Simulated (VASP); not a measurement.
# Li (Fm-3m) in VASP: a series of runs, part 2 of 2

VASP 6.6.1. Earlier steps stand in the parts before.

### 3 Relaxation of cell and atoms, PBEsol

This run uses another cell than the first one, of 19.53 Å³/atom.

Input file INCAR:

```
  PREC = Accurate
  ENCUT = 600
  EDIFF = 1E-6
  ISMEAR = 0
  SIGMA = 0.1
  LREAL = F
  LASPH = T
  NELM = 80
  ALGO = Fast
  ISIF = 3
  LWAVE = F
  LCHARG = F
  GGA = PS
  IBRION = 2
  NSW = 80
  EDIFFG = -0.01
```

Input file KPOINTS:

```
Automatic mesh
0
Gamma
  16 16 16
```

Input file POSCAR:

```
Li
1.0
    0.0000000000      2.1375554842      2.1375554842
    2.1375554842      0.0000000000      2.1375554842
    2.1375554842      2.1375554842      0.0000000000
Li
1
Direct
    0.0000000000      0.0000000000      0.0000000000
```

Potentials or basis: VASP PAW PBE potentials, release 64 (Li_sv).

Started as:

```bash
$ cat potpaw_PBE.64/Li_sv/POTCAR > POTCAR
$ mpirun -np 1 vasp_std > vasp.out
```

OUTCAR:

```text
PREC = Accurate
   ENCUT = 600
   EDIFF = 1E-6
   ISMEAR = 0
   LREAL = F
   LASPH = T
   NELM = 80
   ISIF = 3
   GGA = PS
   IBRION = 2
   NSW = 80
   EDIFFG = -0.01

 ion  position               nearest neighbor table
   1  0.000  0.000  0.000-

  LATTYP: Found a face centered cubic cell.
 ALAT       =     4.2751109684

  Lattice vectors:

 A1 = (   0.0000000000,   2.1375554842,   2.1375554842)
 A2 = (   2.1375554842,   0.0000000000,   2.1375554842)
 A3 = (   2.1375554842,   2.1375554842,   0.0000000000)

Analysis of symmetry for initial positions (statically):
=====================================================================
 Subroutine PRICEL returns:
 Original cell was already a primitive cell.

 Routine SETGRP: Setting up the symmetry group for a
 face centered cubic supercell.

 Subroutine GETGRP returns: Found 48 space group operations
 (whereof 48 operations were pure point group operations)
 out of a pool of 48 trial point group operations.

The static configuration has the point symmetry O_h .

Analysis of symmetry for dynamics (positions and initial velocities):
=====================================================================
 Subroutine PRICEL returns:
 Original cell was already a primitive cell.

 Routine SETGRP: Setting up the symmetry group for a
 face centered cubic supercell.

 Subroutine GETGRP returns: Found 48 space group operations
 (whereof 48 operations were pure point group operations)
 out of a pool of 48 trial point group operations.

The dynamic configuration has the point symmetry O_h .

 Subroutine INISYM returns: Found 48 space group operations
 (whereof 48 operations are pure point group operations),
 and found     1 'primitive' translations

[... 117 lines left out ...]
   GGA     = PS    functional components
   LHFCALC =     F    Hartree Fock is set to
   AEXX    =    0.0000 exact exchange contribution
   IVDW    =     0    specifies the selected vdW correction
   LEPSILON=     F    determine dielectric tensor
   LRPA    =     F    only Hartree local field effects (RPA)
 conjugate gradient relaxation of ions
 non-spin polarized calculation
 RMM-DIIS sequential band-by-band and
 Gauss-broadening in eV      SIGMA  =   0.10
  energy-cutoff  :      600.00
  volume of cell :       19.53
 maximum number of plane-waves:       666
   NGX = 13   NGY = 13   NGZ = 13

--------------------------------------- Ionic step        1  -------------------------------------------

 number of electron       2.9999993 magnetization

 Free energy of the ion-electron system (eV)
  ---------------------------------------------------
  ext. energy  EPLUGINS =         0.00000000
  ---------------------------------------------------
  free energy    TOTEN  =        -1.96963002 eV

  energy without entropy =       -1.96741859  energy(sigma->0) =       -1.96852431

------------------------ aborting loop because EDIFF is reached ----------------------------------------

  FORCE on cell =-STRESS in cart. coord.  units (eV):
  Direction    XX          YY          ZZ          XY          YZ          ZX
  --------------------------------------------------------------------------------------
  -------------------------------------------------------------------------------------
  Total        0.0453007      0.0453007      0.0453007     -0.0000000      0.0000000      0.0000000
  in kB        3.7156343      3.7156343      3.7156343     -0.0000000      0.0000000      0.0000000
  external PRESSURE =       3.7156343 kB  Pullay stress =       0.0000000 kB
[... 57 lines left out ...]
--------------------------------------- Ionic step        3  -------------------------------------------

 number of electron       2.9999994 magnetization

 Free energy of the ion-electron system (eV)
  ---------------------------------------------------
  ext. energy  EPLUGINS =         0.00000000
  ---------------------------------------------------
  free energy    TOTEN  =        -1.97014105 eV

  energy without entropy =       -1.96791769  energy(sigma->0) =       -1.96902937

 E-fermi :   0.6438     XC(G=0):  -7.0533

 val. band max:        0.6421865908   @ k =   0.5000   0.0000   0.0000
 cond. band min:       0.6742793881   @ k =   0.4375   0.3125   0.0000
 fundamental gap:      0.0320927973
 Fermi energy:         0.6437780919

 k-point     1 :       0.0000    0.0000    0.0000
  band No.  band energies     occupation
      1     -45.2181      2.00000
      2      -2.9080      2.00000
      3      15.1840      0.00000
      4      15.1840      0.00000
      5      15.1840      0.00000
[... 177 lines left out ...]
 k-point    24 :      -0.0625    0.0625    0.0000
  band No.  band energies     occupation
      1     -45.2160      2.00000
      2      -2.7209      2.00000
      3      13.7183      0.00000
      4      13.9685      0.00000
      5      15.2558      0.00000

 [... further k-points ...]

------------------------ aborting loop because EDIFF is reached ----------------------------------------

  FORCE on cell =-STRESS in cart. coord.  units (eV):
  Direction    XX          YY          ZZ          XY          YZ          ZX
  --------------------------------------------------------------------------------------
  -------------------------------------------------------------------------------------
  Total        0.0047189      0.0047189      0.0047189      0.0000000     -0.0000000      0.0000000
  in kB        0.3783813      0.3783813      0.3783813      0.0000000     -0.0000000      0.0000000
  external PRESSURE =       0.3783813 kB  Pullay stress =       0.0000000 kB
[... 16 lines left out ...]
  FREE ENERGIE OF THE ION-ELECTRON SYSTEM (eV)
  ---------------------------------------------------
  free  energy   TOTEN  =        -1.9701410458 eV

  energy  without entropy=       -1.9679176893  energy(sigma->0) =       -1.96902937

 reached required accuracy - stopping structural energy minimisation
```

OSZICAR:

```text
N       E                     dE             d eps       ncg     rms          rms(c)
DAV:   1     0.713672425115E+00    0.71367E+00   -0.76878E+02  1450   0.457E+02
DAV:   2    -0.183400072764E+01   -0.25477E+01   -0.24737E+01  1980   0.621E+01
DAV:   3    -0.196996693494E+01   -0.13597E+00   -0.13546E+00  1910   0.100E+01
[... 20 lines left out ...]
RMM:   3    -0.197010766667E+01    0.20369E-03   -0.54507E-04  1601   0.279E-01    0.327E-03
RMM:   4    -0.197013233850E+01   -0.24672E-04   -0.20371E-04  1706   0.139E-01    0.210E-03
RMM:   5    -0.197013864477E+01   -0.63063E-05   -0.45431E-05  1647   0.652E-02    0.653E-04
RMM:   6    -0.197014087954E+01   -0.22348E-05   -0.13610E-05  1543   0.318E-02    0.674E-04
RMM:   7    -0.197014104577E+01   -0.16623E-06   -0.33283E-06  1316   0.187E-02
   3 F= -.19701410E+01 E0= -.19690294E+01  d E =-.511023E-03
```

CONTCAR:

```text
Li
   1.00000000000000
    -0.0000000000000000    2.1537583995066187    2.1537583995066187
     2.1537583995066187    0.0000000000000000    2.1537583995066187
     2.1537583995066187    2.1537583995066187    0.0000000000000000
  Li
     1
Direct
     0.0000000000000000    0.0000000000000000    0.0000000000000000

  0.00000000E+00  0.00000000E+00  0.00000000E+00
```

It took 25 s on 1 thread of Intel Xeon 8259CL, shared host; peak memory 0.14 GiB.

What came out:

| Item | Value |
| --- | --- |
| Free energy | -1.9701 eV |
| Relaxed volume | 19.98 Å³/atom |
| Relaxed cell | a = 3.046 Å, b = 3.046 Å, c = 3.046 Å, α = 60.00°, β = 60.00°, γ = 60.00° |
| Space group after relaxing (to 0.1 Å) | Fm-3m (No. 225) |
| Energy gained by relaxing | 0.5 meV/atom |
| Ionic steps | 3 |
| Pressure after relaxing | 0.0 GPa |
| Band gap on the k mesh | zero (an odd number of electrons rules out a gap without spin polarisation) |

Step by step:
| step | energy change (eV) | largest force (eV/Å) | pressure (GPa) | volume (Å³) |
| --- | --- | --- | --- | --- |
| 1 | 0.0000 | 0.0000 | 0.37 | 19.53 |
| 2 | -0.0002 | 0.0000 | 0.26 | 19.66 |
| 3 | -0.0005 | 0.0000 | 0.04 | 19.98 |

Final structure:
```cif
data_structure
_symmetry_space_group_name_H-M 'P 1'
_symmetry_Int_Tables_number 1
_cell_length_a 3.0459
_cell_length_b 3.0459
_cell_length_c 3.0459
_cell_angle_alpha 60.000
_cell_angle_beta 60.000
_cell_angle_gamma 60.000
_cell_volume 19.98
loop_
_atom_site_label
_atom_site_type_symbol
_atom_site_fract_x
_atom_site_fract_y
_atom_site_fract_z
_atom_site_occupancy
Li1 Li 0.00000 0.00000 0.00000 1
```

Caveat: the cutoff is under 1.25 times the usual one of these potentials, so pressure, stress and relaxed cells hold a basis-set (Pulay) error; the PAW data sets were made with another functional, which shifts forces and pressure a little.
